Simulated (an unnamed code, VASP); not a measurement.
**C: VASP beside the unnamed code**

The input POSCAR:

```
C
1.0
    0.0000000000      1.7801241425      1.7445216597
    1.7801241425      0.0000000000      1.7445216597
    1.7801241425      1.7801241425      0.0000000000
C
2
Direct
    0.0000000000      0.0000000000      0.0000000000
    0.2500000000      0.2500000000      0.2500000000
```

File INCAR.step1:

```
SYSTEM = C
PREC = Accurate
ENCUT = 1000
EDIFF = 1E-5
ISMEAR = 0
SIGMA = 0.01
LREAL = .False.
LASPH = .True.
NELM = 120
ALGO = Normal
ISIF = 2
LWAVE = .True.
LCHARG = .False.
GGA = PE
NBANDS = 11
GGA_COMPAT = .False.
```

The input INCAR.step2:

```
SYSTEM = C
PREC = Accurate
ENCUT = 1000
EDIFF = 1E-6
ISMEAR = 0
SIGMA = 0.01
LREAL = .False.
LASPH = .True.
NELM = 120
ALGO = Normal
ISIF = 2
LWAVE = .False.
LCHARG = .False.
GGA = PE
LHFCALC = .True.
HFSCREEN = 0.2079
PRECFOCK = Normal
ISTART = 1
NBANDS = 11
GGA_COMPAT = .False.
```

KPOINTS

```
Automatic mesh
0
Gamma
  8 8 8
  0 0 0
```

Input for the unnamed code:

```yaml
crystal:
  lattice:
    - [0.0, 1.7801241425, 1.7445216597]
    - [1.7801241425, 0.0, 1.7445216597]
    - [1.7801241425, 1.7801241425, 0.0]
  atoms:
    - { symbol: C, position: [0.0, 0.0, 0.0] }
    - { symbol: C, position: [0.25, 0.25, 0.25] }
kpoints:
  mp_grid: { grid: [8, 8, 8] }
  band_path:
    path:
      - [0.0, 0.0, 0.0]
      - [0.5, 0.0, 0.5]
      - [0.625, 0.25, 0.625]
      - [0.375, 0.375, 0.75]
      - [0.5, 0.5, 0.5]
      - [0.5, 0.25, 0.75]
      - [0.367188, 0.367188, 0.0]
    npoints: 1
hamiltonian:
  xc: hse06
scf:
  occupations: { method: fixed }
  n_extra_bands: 4
output:
  forces: true
  stress: true
  eigenvalues: true
```

Change from the starting cell: uniaxial_z strain -2.0%.

Alike in both runs: task single point; functional HSE06; k mesh 8 × 8 × 8; no spin polarisation.

|  | VASP | unnamed code |
| --- | --- | --- |
| version | VASP 6.6.1 | unnamed code |
| potentials or method | VASP PAW PBE potentials, release 64 (C_h) | plane waves, PAW |
| plane-wave cutoff (eV) | 1000 | 420 |
| occupations | gaussian, width 0.01 eV | fixed |
| valence electrons in the cell | 8 | 8 |

```tsv
	VASP	unnamed code	unnamed code less VASP
gap on the k mesh at the Fermi level (eV)	4.80	4.80	+0.002
```

The unnamed code's warnings: stress exchange threshold loose, stress scf threshold loose.

Cost of the runs:

|  | VASP | unnamed code |
| --- | --- | --- |
| wall time | not given | 25 s |
| run on | 1 core | 2 threads |
| processor | Intel Xeon 6975P-C (Granite Rapids) | AMD EPYC 7R13 (Zen 3) |
| GPUs | none | 1 NVIDIA H100 GPU |
| launch command | `mpirun -np 1 vasp_std > vasp.out` | not recorded |

Each run was timed once on a host shared with other jobs, which can slow it. A run may also have computed things that aren't shown. The unnamed code was a development build. These times show the scale of the cost.
